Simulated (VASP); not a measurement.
# Si (a cell with a defect) in VASP: single point with PBE+D3(BJ)

Aim: the single point of Si (a cell with a defect) with PBE+D3(BJ).

All numbers are computed with VASP 6.6.1; they aren't measurements. Logs are shortened: lines on timing, memory, paths and dates and some standing lists are left out, and cuts for length are marked.

### 1 The cell of the first run

The cell holds a defect, 17 atoms: a = 7.679 Å, b = 7.679 Å, c = 7.679 Å, α = 60.00°, β = 60.00°, γ = 60.00°.

### 2 Single point, PBE+D3(BJ)

The input, INCAR:

```
PREC = Accurate
ENCUT = 400
EDIFF = 1E-6
ISMEAR = 0
SIGMA = 0.05
LREAL = False
LASPH = True
NELM = 120
ALGO = Normal
ISIF = 2
LWAVE = False
LCHARG = True
GGA = PE
IVDW = 12
LELF = True
LVHAR = True
NBANDS = 48
GGA_COMPAT = False
```

The input, KPOINTS:

```
regular mesh
0
Gamma
  2 2 2
```

The input, POSCAR:

```
Si
1.0
    0.0000000000      5.4300000000      5.4300000000
    5.4300000000      0.0000000000      5.4300000000
    5.4300000000      5.4300000000      0.0000000000
Si
17
Direct
   -0.0076200737     -0.0021594843     -0.0036292818
    0.0699042357      0.1438670350      0.1421977901
   -0.0072843462     -0.0021714549      0.5114880295
    0.1372740331      0.1107830571      0.6251856354
   -0.0077011050      0.5132646409     -0.0035878453
    0.1370026703      0.6266472376      0.1095361878
    0.0613993554      0.4799199816      0.4786376611
    0.1373197053      0.6266020258      0.6251854512
    0.4480475138      0.0180736648      0.0155034991
    0.6207106814      0.1156213628      0.1128852670
    0.5090998158     -0.0257920810      0.5073782689
    0.6209184162      0.1155629834      0.6479421731
    0.5087522099      0.5097943831     -0.0283463168
    0.6205466851      0.6504070902      0.1131639963
    0.5092077348      0.5090685083      0.5071720074
    0.6829801105      0.6063697974      0.6040103131
    0.5637394107      0.3126281768      0.3101856354
```

Potentials or basis: VASP PAW PBE potentials, release 64 (Si).

Started as:

```sh
> cat potpaw_PBE.64/Si/POTCAR > POTCAR
> mpirun -np 1 vasp_std > vasp.out
```

OUTCAR:

```text
PREC = Accurate
   ENCUT = 400
   EDIFF = 1E-6
   ISMEAR = 0
   LREAL = False
   LASPH = True
   NELM = 120
   ISIF = 2
   GGA = PE
   IVDW = 12
 IVDW          = 12

 ion  position               nearest neighbor table
   1  0.992  0.998  0.996-   6 2.33   4 2.33  10 2.33   2 2.34
   2  0.070  0.144  0.142-   3 2.34   1 2.34   5 2.34   9 2.37
   3  0.993  0.998  0.511-   4 2.33   8 2.33  12 2.33   2 2.34
   4  0.137  0.111  0.625-   1 2.33   3 2.33  11 2.33   7 2.34
   5  0.992  0.513  0.996-   6 2.33   8 2.33  14 2.33   2 2.34
   6  0.137  0.627  0.110-   1 2.33   5 2.33  13 2.33   7 2.34
   7  0.061  0.480  0.479-   4 2.34   6 2.34   8 2.34  16 2.37
   8  0.137  0.627  0.625-   3 2.33   5 2.33  15 2.33   7 2.34
   9  0.448  0.018  0.016-  10 2.33  12 2.33  14 2.33   2 2.37
  10  0.621  0.116  0.113-   9 2.33   1 2.33  17 2.40  13 2.47  11 2.48
  11  0.509  0.974  0.507-  16 2.33   4 2.33  17 2.40  12 2.47  10 2.48
  12  0.621  0.116  0.648-   9 2.33   3 2.33  17 2.40  15 2.47  11 2.47
  13  0.509  0.510  0.972-  16 2.33   6 2.33  17 2.40  14 2.47  10 2.47
  14  0.621  0.650  0.113-   9 2.33   5 2.33  17 2.40  13 2.47  15 2.47
  15  0.509  0.509  0.507-  16 2.33   8 2.33  17 2.40  12 2.47  14 2.47
  16  0.683  0.606  0.604-  13 2.33  11 2.33  15 2.33   7 2.37
  17  0.564  0.313  0.310-  11 2.40  10 2.40  13 2.40  14 2.40  15 2.40  12 2.40

  LATTYP: Found a face centered cubic cell.
 ALAT       =    10.8600000000

  Lattice vectors:

 A1 = (   0.0000000000,   5.4300000000,   5.4300000000)
 A2 = (   5.4300000000,   0.0000000000,   5.4300000000)
 A3 = (   5.4300000000,   5.4300000000,   0.0000000000)

Analysis of symmetry for initial positions (statically):
=====================================================================
 Subroutine PRICEL returns:
 Original cell was already a primitive cell.

 Routine SETGRP: Setting up the symmetry group for a
 face centered cubic supercell.

 Subroutine GETGRP returns: Found  1 space group operations
 (whereof  1 operations were pure point group operations)
 out of a pool of 48 trial point group operations.

The static configuration has the point symmetry C_1 .

Analysis of symmetry for dynamics (positions and initial velocities):
=====================================================================
 Subroutine PRICEL returns:
 Original cell was already a primitive cell.

 Routine SETGRP: Setting up the symmetry group for a
 face centered cubic supercell.

 Subroutine GETGRP returns: Found  1 space group operations
 (whereof  1 operations were pure point group operations)
 out of a pool of 48 trial point group operations.

The dynamic configuration has the point symmetry C_1 .

 Subroutine INISYM returns: Found  1 space group operations
 (whereof  1 operations are pure point group operations),
 and found     1 'primitive' translations

----------------------------------------------------------------------------------------

                                     Primitive cell

  volume of cell :     320.2060

  direct lattice vectors                    reciprocal lattice vectors
     0.000000000  5.430000000  5.430000000    -0.092081031  0.092081031  0.092081031
     5.430000000  0.000000000  5.430000000     0.092081031 -0.092081031  0.092081031
     5.430000000  5.430000000  0.000000000     0.092081031  0.092081031 -0.092081031

  length of vectors
     7.679179644  7.679179644  7.679179644     0.159489025  0.159489025  0.159489025

  position of ions in fractional coordinates (direct lattice)
     0.992379926  0.997840516  0.996370718
     0.069904236  0.143867035  0.142197790
     0.992715654  0.997828545  0.511488030
     0.137274033  0.110783057  0.625185635
     0.992298895  0.513264641  0.996412155
     0.137002670  0.626647238  0.109536188
[... 9 lines left out ...]
     0.682980110  0.606369797  0.604010313
     0.563739411  0.312628177  0.310185635

  ion indices of the primitive-cell ions
   primitive index   ion index
                 1           1
                 2           2
                 3           3
                 4           4
                 5           5
                 6           6
[... 9 lines left out ...]
                16          16
                17          17

----------------------------------------------------------------------------------------

 KPOINTS: regular mesh

Automatic generation of k-mesh.
 Grid dimensions read from file:
 generate k-points for:    2    2    2

 Generating k-lattice:

  Cartesian coordinates                     Fractional coordinates (reciprocal lattice)
    -0.046040516  0.046040516  0.046040516     0.500000000  0.000000000  0.000000000
     0.046040516 -0.046040516  0.046040516     0.000000000  0.500000000  0.000000000
     0.046040516  0.046040516 -0.046040516     0.000000000  0.000000000  0.500000000

  Length of vectors
     0.079744512  0.079744512  0.079744512

  Shift w.r.t. Gamma in fractional coordinates (k-lattice)
     0.000000000  0.000000000  0.000000000

 Subroutine IBZKPT returns following result:
 ===========================================

 Found      8 irreducible k-points:

 Following reciprocal coordinates:
            Coordinates               Weight
  0.000000  0.000000  0.000000      1.000000
  0.500000  0.000000  0.000000      1.000000
  0.000000  0.500000  0.000000      1.000000
  0.000000  0.000000  0.500000      1.000000
  0.500000  0.500000  0.500000      1.000000
  0.500000  0.500000  0.000000      1.000000
  0.000000  0.500000  0.500000      1.000000
  0.500000  0.000000  0.500000      1.000000
   k-points           NKPTS =      8   k-points in BZ     NKDIM =      8   number of bands    NBANDS=     48
   number of dos      NEDOS =    301   number of ions     NIONS =     17
   total plane-waves  NPLWV = 125000
   dimension x,y,z NGX =    50 NGY =   50 NGZ =   50
   dimension x,y,z NGXF=   100 NGYF=  100 NGZF=  100
   ions per type =              17
   NGX,Y,Z   is equivalent  to a cutoff of  10.82, 10.82, 10.82 a.u.
   NGXF,Y,Z  is equivalent  to a cutoff of  21.65, 21.65, 21.65 a.u.
 SYSTEM =  unknown system
   PREC   = accura    normal or accurate (medium, high low for compatibility)
   ISTART =      0    job   : 0-new  1-cont  2-samecut
   ICHARG =      2    charge: 1-file 2-atom 10-const
   ISPIN  =      1    spin polarized calculation?
   LNONCOLLINEAR =      F non collinear calculations
   LSORBIT =      F    spin-orbit coupling
   LASPH  =      T    aspherical Exc in radial PAW
   ENCUT  =  400.0 eV  29.40 Ry    5.42 a.u.  12.52 12.52 12.52*2*pi/ulx,y,z
   NELM   =    120;   NELMIN=  2; NELMDL= -5     # of ELM steps
   EDIFF  = 0.1E-05   stopping-criterion for ELM
   LREAL  =      F    real-space projection
   EDIFFG = 0.1E-04   stopping-criterion for IOM
   NSW    =      0    number of steps for IOM
   IBRION =     -1    ionic relax: 0-MD 1-quasi-New 2-CG
   NFREE  =      0    steps in history (QN), initial steepest desc. (CG)
   ISIF   =      2    stress and relaxation
   ISYM   =      2    0-nonsym 1-usesym 2-fastsym
   POTIM  = 0.5000    time-step for ionic-motion
   TEBEG  =    0.0;   TEEND  =   0.0 temperature during run
   PSTRESS=    0.0 pullay stress
   NELECT =      68.0000    total number of electrons
   NUPDOWN=      -1.0000    fix difference up-down
   EMIN   =  10.00;   EMAX   =-10.00  energy-range for DOS
   EFERMI =   0.00;   METHOD = LEGACY
   ISMEAR =     0;   SIGMA  =   0.05  broadening in eV -4-tet -1-fermi 0-gaus
   EFERMI_NEDOS =   21; number of points for ismear=-14 and -15
   IALGO  =     38    algorithm
   IMIX   =      4    mixing-type and parameters
     AMIX     =   0.40;   BMIX     =  1.00
     AMIX_MAG =   1.60;   BMIX_MAG =  1.00
  volume/ion in A,a.u.               =      18.84       127.11
  Fermi-wavevector in a.u.,A,eV,Ry     =   0.976715  1.845724 12.979587  0.953973
  Thomas-Fermi vector in A             =   2.107356
   LORBIT       =      0    0 simple, 1 ext, 2 COOP (PROOUT), +10 PAW based schemes
   GGA     = PE    functional components
   LHFCALC =     F    Hartree Fock is set to
   AEXX    =    0.0000 exact exchange contribution
   IVDW    =    12    specifies the selected vdW correction
   LEPSILON=     F    determine dielectric tensor
   LRPA    =     F    only Hartree local field effects (RPA)
 non-spin polarized calculation
 Gauss-broadening in eV      SIGMA  =   0.05
  energy-cutoff  :      400.00
  volume of cell :      320.21
 maximum number of plane-waves:      5817
   NGX = 25   NGY = 25   NGZ = 25

 number of electron      68.0000001 magnetization

 Free energy of the ion-electron system (eV)
  ---------------------------------------------------
  ext. energy  EPLUGINS =         0.00000000
  ---------------------------------------------------
  free energy    TOTEN  =       -87.67440607 eV

  energy without entropy =      -87.66705495  energy(sigma->0) =      -87.67073051

 E-fermi :   6.7059     XC(G=0):  -9.6922

 val. band max:        6.6886367162   @ k =   0.5000   0.0000   0.0000
 cond. band min:       6.7385746647   @ k =   0.0000   0.0000   0.0000
 fundamental gap:      0.0499379485
 Fermi energy:         6.7058885676

 k-point     1 :       0.0000    0.0000    0.0000
  band No.  band energies     occupation
      1      -6.2160      2.00000
      2      -3.8814      2.00000
      3      -3.6354      2.00000
      4      -3.6321      2.00000
      5      -3.3773      2.00000
      6      -2.5259      2.00000
[... 38 lines left out ...]
     45       8.7479      0.00000
     46       8.8331      0.00000

 k-point     2 :       0.5000    0.0000    0.0000
  band No.  band energies     occupation
      1      -5.8188      2.00000
      2      -4.8668      2.00000
      3      -3.4103      2.00000
      4      -3.4061      2.00000
      5      -3.3479      2.00000
      6      -2.9938      2.00000
[... 286 lines left out ...]
 k-point     8 :       0.5000    0.0000    0.5000
  band No.  band energies     occupation
      1      -5.6094      2.00000
      2      -4.7029      2.00000
      3      -4.0684      2.00000
      4      -3.8799      2.00000
      5      -3.7905      2.00000
      6      -3.6078      2.00000
[... 38 lines left out ...]
     45      10.4133      0.00000
     46      10.4208      0.00000
 [bands above 46 left out]

------------------------ aborting loop because EDIFF is reached ----------------------------------------

 Edisp (eV)   -5.64830

 E8    (eV) :    -2.3370

  FORCE on cell =-STRESS in cart. coord.  units (eV):
  Direction    XX          YY          ZZ          XY          YZ          ZX
  --------------------------------------------------------------------------------------
  -------------------------------------------------------------------------------------
  Total       3.54328     3.52842     3.54623     0.83412    -0.83551     0.83713
  in kB      17.72910    17.65473    17.74385     4.17360    -4.18054     4.18866
  external pressure =       17.71 kB  Pullay stress =        0.00 kB

 VOLUME and BASIS-vectors are now :
 -----------------------------------------------------------------------------
  energy-cutoff  :      400.00
  volume of cell :      320.21
      direct lattice vectors                 reciprocal lattice vectors
     0.000000000  5.430000000  5.430000000    -0.092081031  0.092081031  0.092081031
     5.430000000  0.000000000  5.430000000     0.092081031 -0.092081031  0.092081031
     5.430000000  5.430000000  0.000000000     0.092081031  0.092081031 -0.092081031

 POSITION                                       TOTAL-FORCE (eV/Angst)
 -----------------------------------------------------------------------------------
     10.82857     10.79892     10.80690         0.003855      0.004189      0.007222
      1.55333      1.15171      1.16078         0.000369     -0.008030      0.000466
      8.19559      8.16783     10.80866        -0.003401     -0.005240      0.001908
      3.99631      4.14016      1.34695         0.001008     -0.004020      0.007208
      8.19755     10.79870      8.17521        -0.007745      0.002836     -0.003777
      3.99748      1.33871      4.14662         0.001474      0.002219     -0.002913
[... 9 lines left out ...]
      6.57236      6.98836      7.00117         0.009192     -0.011134     -0.009534
      3.38188      4.74541      4.75868         0.010359      0.002562      0.005643
 -----------------------------------------------------------------------------------
    total drift:                                0.000032     -0.000047     -0.000042

  FREE ENERGIE OF THE ION-ELECTRON SYSTEM (eV)
  ---------------------------------------------------
  free  energy   TOTEN  =       -93.3227023751 eV

  energy  without entropy=      -93.3153512520  energy(sigma->0) =      -93.31902681
```

Run time: 3.8 min. Hardware: 1 thread of Intel Xeon (Emerald Rapids), shared host; peak memory 0.34 GiB.

What came out:

- Free energy: -93.3227 eV
- Pressure: 1.8 GPa
- Largest force: 0.020 eV/Å
- Band gap on the k mesh: 0.05 eV
- Dispersion energy per atom: -0.332 eV

Forces on the atoms (eV/Å):
```
Si   0.004  0.004  0.007
Si   0.000 -0.008  0.000
Si  -0.003 -0.005  0.002
Si   0.001 -0.004  0.007
Si  -0.008  0.003 -0.004
Si   0.001  0.002 -0.003
Si   0.000 -0.005  0.000
Si  -0.007 -0.003 -0.002
Si   0.008 -0.003 -0.007
Si   0.013  0.011  0.002
Si  -0.016  0.003 -0.011
Si  -0.009  0.001  0.005
Si  -0.009 -0.001  0.004
Si  -0.007  0.012 -0.009
Si   0.013  0.002  0.012
Si   0.009 -0.011 -0.010
Si   0.010  0.003  0.006
```

Caveat: the k points lie up to 0.50 Å⁻¹ apart.
